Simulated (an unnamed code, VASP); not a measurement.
# One calculation of Fe, two programs

```
CELL_PARAMETERS angstrom
2.42140 0.00000 0.00000
0.00000 2.42140 0.00000
0.00000 0.00000 3.68116
ATOMIC_POSITIONS crystal
Fe 0.00000 0.00000 0.00000
Fe 0.50000 0.50000 0.50000
```

Alike in both runs: task single point; functional PBE; k mesh 15 × 15 × 10; occupations fermi-dirac, width 0.05 eV; collinear spin.

```csv
,VASP,unnamed code
version,VASP 6.6.1,unnamed code
potentials or method,"VASP PAW PBE potentials, release 64 (Fe_sv)","plane waves (420 eV) with PAW, scalar-relativistic"
plane-wave cutoff (eV),690,420
valence electrons in the cell,32,32
```

The unnamed code gave:

| Property | Result |
| --- | --- |
| pressure (GPa) | 0.0 |
| traceless stress, the component that is largest in VASP (GPa) | -0.23 |
| net moment per atom (μB) | 0.00 |
| size of the moment on the site where the two differ most (μB) | 1.55 |

Question: Estimate VASP's values.

Answer: Pressure (GPa): -1.6; traceless stress, the component that is largest in VASP (GPa): -0.13; net moment per atom (μB): 0.00; size of the moment on the site where the two differ most (μB): 1.50.

Site moments also hang on the region over which each program counts them.

How long it took:

|  | VASP | unnamed code |
| --- | --- | --- |
| wall time | not given | 37 s |
| run on | 1 core | 1 thread |
| processor | Intel Xeon Platinum 8259CL (Skylake/Cascade Lake) | Intel Xeon Platinum 8259CL (Skylake/Cascade Lake) |
| launch command | `mpirun -np 1 vasp_std > vasp.out` | `dft run input.yaml --threads 1 --pin off --max-ram 3584MiB --backend cpu --events-out ev --progress --plain --runs-dir out` |

Each run was timed once on a shared host, so it is rough. A time includes anything else that the run computed. The unnamed code was a development build. These times show the scale of the cost.
